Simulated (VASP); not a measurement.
# ScAl3As4 (Pm) in VASP: single point with PBE

Aim: the single point of ScAl3As4 with PBE.

Program: VASP 6.6.1. These are calculated values, not measurements. Logs are shortened: lines on timing, memory, paths and dates and some standing lists are left out, and cuts for length are marked.

### Step 1. The cell of the first run

Symmetry: Pm, No. 6, monoclinic system. Conventional cell: a = 5.293 Å, b = 3.798 Å, c = 7.679 Å, α = 90.00°, β = 90.27°, γ = 90.00°. Sc (site symmetry m) has 6 As at 2.66 to 2.77 Å within 3.5 Å. Al (site symmetry m) has 6 As at 2.63 to 2.66 Å and 10 Al at 3.64 to 3.95 Å and 2 Sc at 3.84 Å within 4.0 Å. Al (site symmetry m) has 6 As at 2.65 to 2.75 Å and 8 Al at 3.64 to 3.87 Å and 4 Sc at 3.94 Å within 4.0 Å. Al (site symmetry m) has 6 As at 2.67 to 2.73 Å within 3.5 Å. As (site symmetry m) has 2 Sc at 2.66 Å and 4 Al at 2.67 to 2.75 Å within 3.5 Å. Within 3.9 Å of As (site symmetry m) lie 6 Al at 2.65 to 2.73 Å and 12 As at 3.61 to 3.86 Å. As (site symmetry m) has 4 Al at 2.64 to 2.66 Å and 2 Sc at 2.77 Å within 3.5 Å. Within 3.8 Å of As (site symmetry m) lie 4 Al at 2.63 to 2.68 Å and 2 Sc at 2.77 Å and 7 As at 3.61 to 3.80 Å.

The cell was generated, and may not be a known phase.

### Step 2. Single point, PBE

INCAR reads:

```
SYSTEM = ScAl3As4
PREC = Accurate
ENCUT = 500
EDIFF = 1E-6
ISMEAR = 0
SIGMA = 0.2
LREAL = .False.
LASPH = .True.
NELM = 120
ALGO = Normal
ISIF = 2
LWAVE = .False.
LCHARG = .False.
GGA = PE
NBANDS = 30
GGA_COMPAT = .False.
```

KPOINTS reads:

```
regular mesh
0
Gamma
  3 4 2
  0 0 0
```

POSCAR reads:

```
ScAl3As4
1.0
    5.2927621518      0.0000000000      0.0285029904
    0.0000000000      3.7982546005      0.0000000000
   -0.0045470161      0.0000000000      7.6785620907
Sc Al As
1 3 4
Direct
    0.7493920148      0.0000000000      0.6417884410
    0.7519850652      0.0000000000      0.1415146918
    0.2508354906      0.5000000000      0.3525560844
    0.2483889766      0.5000000000      0.8561201660
    0.2496660172      0.0000000000      0.6112800391
    0.2505595038      0.0000000000      0.1118388023
    0.7500270793      0.5000000000      0.3800579418
    0.7491448626      0.5000000000      0.9048428235
```

Potentials or basis: VASP PAW PBE potentials, release 64 (Sc_sv, Al, As).

Started as:

```
$ cat potpaw_PBE.64/Sc_sv/POTCAR potpaw_PBE.64/Al/POTCAR potpaw_PBE.64/As/POTCAR > POTCAR
$ mpirun -np 1 vasp_std > vasp.out
```

OUTCAR:

```text
SYSTEM = ScAl3As4
   PREC = Accurate
   ENCUT = 500
   EDIFF = 1E-6
   ISMEAR = 0
   LREAL = .False.
   LASPH = .True.
   NELM = 120
   ISIF = 2
   GGA = PE

 ion  position               nearest neighbor table
   1  0.749  0.000  0.642-   5 2.66   5 2.66   7 2.77   7 2.77   8 2.77   8 2.77
   2  0.752  0.000  0.142-   8 2.63   8 2.63   7 2.64   7 2.64   6 2.65   6 2.66
   3  0.251  0.500  0.353-   6 2.65   6 2.65   7 2.65   7 2.66   5 2.75   5 2.75
   4  0.248  0.500  0.856-   8 2.67   5 2.67   5 2.67   8 2.68   6 2.73   6 2.73
   5  0.250  0.000  0.611-   1 2.66   1 2.66   4 2.67   4 2.67   3 2.75   3 2.75
   6  0.251  0.000  0.112-   2 2.65   3 2.65   3 2.65   2 2.66   4 2.73   4 2.73
   7  0.750  0.500  0.380-   2 2.64   2 2.64   3 2.65   3 2.66   1 2.77   1 2.77
   8  0.749  0.500  0.905-   2 2.63   2 2.63   4 2.67   4 2.68   1 2.77   1 2.77

  LATTYP: Found a simple monoclinic cell.
 ALAT       =     5.2928388995
 B/A-ratio  =     0.7176214264
 C/A-ratio  =     1.4507457308
 COS(beta)  =    -0.0047930364

  Lattice vectors:

 A1 = (   5.2927621518,   0.0000000000,   0.0285029904)
 A2 = (   0.0000000000,  -3.7982546005,   0.0000000000)
 A3 = (   0.0045470161,   0.0000000000,  -7.6785620907)

Analysis of symmetry for initial positions (statically):
=====================================================================
 Subroutine PRICEL returns:
 Original cell was already a primitive cell.

 Routine SETGRP: Setting up the symmetry group for a
 simple monoclinic supercell.

 Subroutine GETGRP returns: Found  2 space group operations
 (whereof  2 operations were pure point group operations)
 out of a pool of  4 trial point group operations.

The static configuration has the point symmetry C_1h.

Analysis of symmetry for dynamics (positions and initial velocities):
=====================================================================
 Subroutine PRICEL returns:
 Original cell was already a primitive cell.

 Routine SETGRP: Setting up the symmetry group for a
 simple monoclinic supercell.

 Subroutine GETGRP returns: Found  2 space group operations
 (whereof  2 operations were pure point group operations)
 out of a pool of  4 trial point group operations.

The dynamic configuration has the point symmetry C_1h.

 Subroutine INISYM returns: Found  2 space group operations
 (whereof  2 operations are pure point group operations),
 and found     1 'primitive' translations

----------------------------------------------------------------------------------------

                                     Primitive cell

  volume of cell :     154.3646

  direct lattice vectors                    reciprocal lattice vectors
     5.292762152  0.000000000  0.028502990     0.188936661  0.000000000  0.000111883
     0.000000000  3.798254600  0.000000000     0.000000000  0.263278823  0.000000000
    -0.004547016  0.000000000  7.678562091    -0.000701337  0.000000000  0.130232301

  length of vectors
     5.292838899  3.798254600  7.678563437     0.188936695  0.263278823  0.130234190

  position of ions in fractional coordinates (direct lattice)
     0.749392015  0.000000000  0.641788441
     0.751985065  0.000000000  0.141514692
     0.250835491  0.500000000  0.352556084
     0.248388977  0.500000000  0.856120166
     0.249666017  0.000000000  0.611280039
     0.250559504  0.000000000  0.111838802
     0.750027079  0.500000000  0.380057942
     0.749144863  0.500000000  0.904842823

  ion indices of the primitive-cell ions
   primitive index   ion index
                 1           1
                 2           2
                 3           3
                 4           4
                 5           5
                 6           6
                 7           7
                 8           8

----------------------------------------------------------------------------------------

 KPOINTS: regular mesh

Automatic generation of k-mesh.
 Grid dimensions read from file:
 generate k-points for:    3    4    2

 Generating k-lattice:

  Cartesian coordinates                     Fractional coordinates (reciprocal lattice)
     0.062978887  0.000000000  0.000037294     0.333333333  0.000000000  0.000000000
     0.000000000  0.065819706  0.000000000     0.000000000  0.250000000  0.000000000
    -0.000350669  0.000000000  0.065116151     0.000000000  0.000000000  0.500000000

  Length of vectors
     0.062978898  0.065819706  0.065117095

  Shift w.r.t. Gamma in fractional coordinates (k-lattice)
     0.000000000  0.000000000  0.000000000

 Subroutine IBZKPT returns following result:
 ===========================================

 Found     12 irreducible k-points:

 Following reciprocal coordinates:
            Coordinates               Weight
  0.000000  0.000000  0.000000      1.000000
  0.333333  0.000000  0.000000      2.000000
  0.000000  0.250000  0.000000      2.000000
  0.333333  0.250000  0.000000      4.000000
  0.000000  0.500000  0.000000      1.000000
  0.333333  0.500000  0.000000      2.000000
  0.000000  0.000000  0.500000      1.000000
  0.333333  0.000000  0.500000      2.000000
  0.000000  0.250000  0.500000      2.000000
  0.333333  0.250000  0.500000      4.000000
  0.000000  0.500000  0.500000      1.000000
  0.333333  0.500000  0.500000      2.000000
   k-points           NKPTS =     12   k-points in BZ     NKDIM =     12   number of bands    NBANDS=     30
   number of dos      NEDOS =    301   number of ions     NIONS =      8
   total plane-waves  NPLWV =  62720
   dimension x,y,z NGX =    40 NGY =   28 NGZ =   56
   dimension x,y,z NGXF=    80 NGYF=   56 NGZF=  112
   ions per type =               1   3   4
   NGX,Y,Z   is equivalent  to a cutoff of  12.56, 12.26, 12.12 a.u.
   NGXF,Y,Z  is equivalent  to a cutoff of  25.13, 24.51, 24.25 a.u.
 SYSTEM =  ScAl3As4
   PREC   = accura    normal or accurate (medium, high low for compatibility)
   ISTART =      0    job   : 0-new  1-cont  2-samecut
   ICHARG =      2    charge: 1-file 2-atom 10-const
   ISPIN  =      1    spin polarized calculation?
   LNONCOLLINEAR =      F non collinear calculations
   LSORBIT =      F    spin-orbit coupling
   LASPH  =      T    aspherical Exc in radial PAW
   ENCUT  =  500.0 eV  36.75 Ry    6.06 a.u.   9.65  6.93 14.00*2*pi/ulx,y,z
   NELM   =    120;   NELMIN=  2; NELMDL= -5     # of ELM steps
   EDIFF  = 0.1E-05   stopping-criterion for ELM
   LREAL  =      F    real-space projection
   EDIFFG = 0.1E-04   stopping-criterion for IOM
   NSW    =      0    number of steps for IOM
   IBRION =     -1    ionic relax: 0-MD 1-quasi-New 2-CG
   NFREE  =      0    steps in history (QN), initial steepest desc. (CG)
   ISIF   =      2    stress and relaxation
   ISYM   =      2    0-nonsym 1-usesym 2-fastsym
   POTIM  = 0.5000    time-step for ionic-motion
   TEBEG  =    0.0;   TEEND  =   0.0 temperature during run
   PSTRESS=    0.0 pullay stress
   NELECT =      40.0000    total number of electrons
   NUPDOWN=      -1.0000    fix difference up-down
   EMIN   =  10.00;   EMAX   =-10.00  energy-range for DOS
   EFERMI =   0.00;   METHOD = LEGACY
   ISMEAR =     0;   SIGMA  =   0.20  broadening in eV -4-tet -1-fermi 0-gaus
   EFERMI_NEDOS =   21; number of points for ismear=-14 and -15
   IALGO  =     38    algorithm
   IMIX   =      4    mixing-type and parameters
     AMIX     =   0.40;   BMIX     =  1.00
     AMIX_MAG =   1.60;   BMIX_MAG =  1.00
  volume/ion in A,a.u.               =      19.30       130.21
  Fermi-wavevector in a.u.,A,eV,Ry     =   1.043708  1.972322 14.821179  1.089326
  Thomas-Fermi vector in A             =   2.178429
   LORBIT       =      0    0 simple, 1 ext, 2 COOP (PROOUT), +10 PAW based schemes
   GGA     = PE    functional components
   LHFCALC =     F    Hartree Fock is set to
   AEXX    =    0.0000 exact exchange contribution
   IVDW    =     0    specifies the selected vdW correction
   LEPSILON=     F    determine dielectric tensor
   LRPA    =     F    only Hartree local field effects (RPA)
 non-spin polarized calculation
 Gauss-broadening in eV      SIGMA  =   0.20
  energy-cutoff  :      500.00
  volume of cell :      154.36
 maximum number of plane-waves:      3944
 NGX is ok and might be reduce to    40

 number of electron      40.0000001 magnetization

 Free energy of the ion-electron system (eV)
  ---------------------------------------------------
  ext. energy  EPLUGINS =         0.00000000
  ---------------------------------------------------
  free energy    TOTEN  =       -39.47942708 eV

  energy without entropy =      -39.44857054  energy(sigma->0) =      -39.46399881

 E-fermi :   5.9759     XC(G=0): -10.1685

 val. band max:        5.9103597949   @ k =   0.0000   0.5000   0.0000
 cond. band min:       6.0192804756   @ k =   0.3333   0.0000   0.0000
 fundamental gap:      0.1089206808
 Fermi energy:         5.9759263140

 k-point     1 :       0.0000    0.0000    0.0000
  band No.  band energies     occupation
      1     -43.9115      2.00000
      2     -22.5694      2.00000
      3     -22.5588      2.00000
      4     -22.5293      2.00000
      5      -6.9073      2.00000
      6      -5.2001      2.00000
[... 22 lines left out ...]
     29       9.7140      0.00000
     30       9.9396      0.00000

 k-point     2 :       0.3333    0.0000    0.0000
  band No.  band energies     occupation
      1     -43.9116      2.00000
      2     -22.5693      2.00000
      3     -22.5606      2.00000
      4     -22.5291      2.00000
      5      -6.4179      2.00000
      6      -5.1771      2.00000
[... 22 lines left out ...]
     29       9.3643      0.00000
     30       9.5722      0.00000

 k-point     3 :       0.0000    0.2500    0.0000
  band No.  band energies     occupation
      1     -43.9100      2.00000
      2     -22.5644      2.00000
      3     -22.5567      2.00000
      4     -22.5565      2.00000
      5      -6.3796      2.00000
      6      -4.8776      2.00000
[... 286 lines left out ...]
     29       9.8956      0.00000
     30       9.9006      0.00000

 k-point    12 :       0.3333    0.5000    0.5000
  band No.  band energies     occupation
      1     -43.9085      2.00000
      2     -22.5837      2.00000
      3     -22.5593      2.00000
      4     -22.5555      2.00000
      5      -4.8783      2.00000
      6      -4.5942      2.00000
[... 22 lines left out ...]
     29      10.6777      0.00000
     30      11.0589      0.00000

------------------------ aborting loop because EDIFF is reached ----------------------------------------

  FORCE on cell =-STRESS in cart. coord.  units (eV):
  Direction    XX          YY          ZZ          XY          YZ          ZX
  --------------------------------------------------------------------------------------
  -------------------------------------------------------------------------------------
  Total        0.3018041     -0.0220196     -0.0804024      0.0000000      0.0000000     -0.2183563
  in kB        3.1324779     -0.2285451     -0.8345101      0.0000000      0.0000000     -2.2663584
  external PRESSURE =       0.6898076 kB  Pullay stress =       0.0000000 kB

 VOLUME and BASIS-vectors are now :
 -----------------------------------------------------------------------------
  energy-cutoff  :      500.00
  volume of cell :      154.36
      direct lattice vectors                 reciprocal lattice vectors
     5.292762152  0.000000000  0.028502990     0.188936661  0.000000000  0.000111883
     0.000000000  3.798254600  0.000000000     0.000000000  0.263278823  0.000000000
    -0.004547016  0.000000000  7.678562091    -0.000701337  0.000000000  0.130232301

 POSITION                                       TOTAL-FORCE (eV/Angst)
 -----------------------------------------------------------------------------------
      3.96344      0.00000      4.94937         0.005600      0.000000      0.070384
      3.97943      0.00000      1.10806        -0.016741      0.000000      0.046033
      1.32601      1.89913      2.71427        -0.010040      0.000000     -0.003937
      1.31077      1.89913      6.58085         0.010477      0.000000     -0.016191
      1.31864      0.00000      4.70087        -0.002634      0.000000      0.000979
      1.32564      0.00000      0.86590         0.000081      0.000000     -0.017129
      3.96799      1.89913      2.93968        -0.002591      0.000000     -0.009935
      3.96093      1.89913      6.96924         0.015848      0.000000     -0.070204
 -----------------------------------------------------------------------------------
    total drift:                               -0.000044     -0.000000      0.000001

  FREE ENERGIE OF THE ION-ELECTRON SYSTEM (eV)
  ---------------------------------------------------
  free  energy   TOTEN  =       -39.4794270812 eV

  energy  without entropy=      -39.4485705360  energy(sigma->0) =      -39.46399881
```

Run time: 84 s. Hardware: 1 thread of Intel Xeon 8481C, shared host; peak memory 0.25 GiB.

What came out:

```
Free energy            : -39.4794 eV
Pressure               : 0.1 GPa
Largest force          : 0.072 eV/Å
Band gap on the k mesh : zero (bands 20 and 21 overlap by 0.98 eV)
```

Forces on the atoms (eV/Å):
```
Sc   0.006  0.000  0.070
Al  -0.017  0.000  0.046
Al  -0.010  0.000 -0.004
Al   0.010  0.000 -0.016
As  -0.003  0.000  0.001
As   0.000  0.000 -0.017
As  -0.003  0.000 -0.010
As   0.016  0.000 -0.070
```

Stress tensor (GPa, compression positive):
```
 0.31  0.00 -0.23
 0.00 -0.02  0.00
-0.23  0.00 -0.08
```

Levels at points of the mesh, in eV from the Fermi level:
```
           k point  band 18  band 19  band 20  band 21  band 22  band 23
(0.00, 0.00, 0.00)    -0.52     0.06     0.27     0.33     0.47     1.17
(0.00, 0.50, 0.00)    -2.09    -1.62    -1.44    -0.70    -0.07     0.57
(0.00, 0.00, 0.50)    -0.68    -0.31     0.18     0.33     0.92     1.39
(0.00, 0.50, 0.50)    -1.96    -1.96    -1.64     0.11     0.52     0.95
```

Caveat: the k points lie up to 0.41 Å⁻¹ apart, too coarse for converged energies and pressures of a metal.

The gap in the log of VASP goes by the Fermi energy; the results here count the filled bands.